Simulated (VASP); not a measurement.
Wanted: the native input for a VASP 6.6.1 run.

| Item | Value |
| --- | --- |
| Task | single point |
| Functional | PBE |
| Potentials or basis | VASP PAW PBE potentials, release 64 (Sc_sv, Te) |
| Cutoff | 520 eV |
| k mesh | 8 × 8 × 8 |
| Occupations | gaussian, width 0.05 eV |
| Spin | no spin polarisation |
| Dipole correction | no |
| Further INCAR settings | ALGO = Normal; EDIFF = 1e-07; NBANDS = 18 |

The structure of ScTe2 lies in POSCAR:

```
ScTe2
1.0
   -0.0020892366      3.5896064792      3.5749776514
    3.5615485186      0.0650813495      3.5078070653
    3.5763053006      3.5371926751      0.0503245675
Sc Te
1 2
Direct
    0.0298707020      0.0249429357     -0.0513323891
    0.2586602018      0.2221289836      0.2761232851
    0.7114690962      0.7529280808      0.7752091039
```

This cell differs from its parent crystal: atoms moved at random and the cell strained at random.

The input as run:

INCAR

```
SYSTEM = ScTe2
  PREC = Accurate
  ENCUT = 520
  EDIFF = 1E-7
  ISMEAR = 0
  SIGMA = 0.05
  LREAL = .FALSE.
  LASPH = .TRUE.
  NELM = 80
  ALGO = Normal
  ISIF = 2
  LWAVE = .FALSE.
  LCHARG = .TRUE.
  GGA = PE
  LELF = .TRUE.
  LVHAR = .TRUE.
  NBANDS = 18
```

KPOINTS

```
regular mesh
0
G
  8 8 8
  0 0 0
```

Potentials or basis: VASP PAW PBE potentials, release 64 (Sc_sv, Te).

Run with:

```bash
$ cat potpaw_PBE.64/Sc_sv/POTCAR potpaw_PBE.64/Te/POTCAR > POTCAR
$ mpirun -np 1 vasp_std > vasp.out
```

It gave:

```
Pressure      : 3.0 GPa
Largest force : 1.456 eV/Å
```

Caveat: the cell differs from its parent crystal (atoms moved at random and the cell strained at random); forces of over 1 eV/Å act on the atoms, so gaps and moduli don't describe the material at rest.

Run time: 3.3 min on 1 thread of Intel(R) Xeon(R) 6975P-C (Granite Rapids), on a shared host, peak memory 0.55 GiB.
